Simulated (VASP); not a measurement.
Runs of VASP 6.6.1 on Be. The structure is that of space group Fd-3m (No. 227), or close to it. The cells are those of the table. This isn't the form of Be at room conditions, which is hcp.

```csv
cell,k mesh,gap on the mesh (eV),pressure (GPa)
"a = 3.393 Å, angles 60.0°, 2 atoms",19 × 19 × 19,none,3.0
"a = 3.464 Å, angles 60.0°, 2 atoms",19 × 19 × 19,none,0.0
"a = 3.531 Å, angles 60.0°, 2 atoms",19 × 19 × 19,none,-2.3
"a = 3.509 Å, angles 60.0°, 2 atoms",19 × 19 × 19,none,(a)
"a = 3.417 Å, angles 60.0°, 2 atoms",19 × 19 × 19,none,1.9
"a = 3.393 Å, angles 60.0°, 2 atoms",38 × 38 × 38,none,3.0
```

Alike in all rows: task single point; level PBE; potentials or basis VASP PAW PBE potentials, release 64 (Be); no spin polarisation; cutoff (eV) 520; smearing fermi-dirac 0.0612256 eV.

Estimate the missing entries.

(a) -1.6.

Caveats: the cell stands under pressure (at least some runs).

A gap of «none» marks levels without a gap at the run's occupations.

Timing: 6 timed runs behind this (PBE single point; inputs of 2 atoms) took 18 s to 4.8 min of wall time each (median 36 s), on one MPI rank of Intel Xeon 8481C or Intel Xeon Platinum 8259CL (Skylake/Cascade Lake). The hosts were shared with other jobs, which can slow a run.
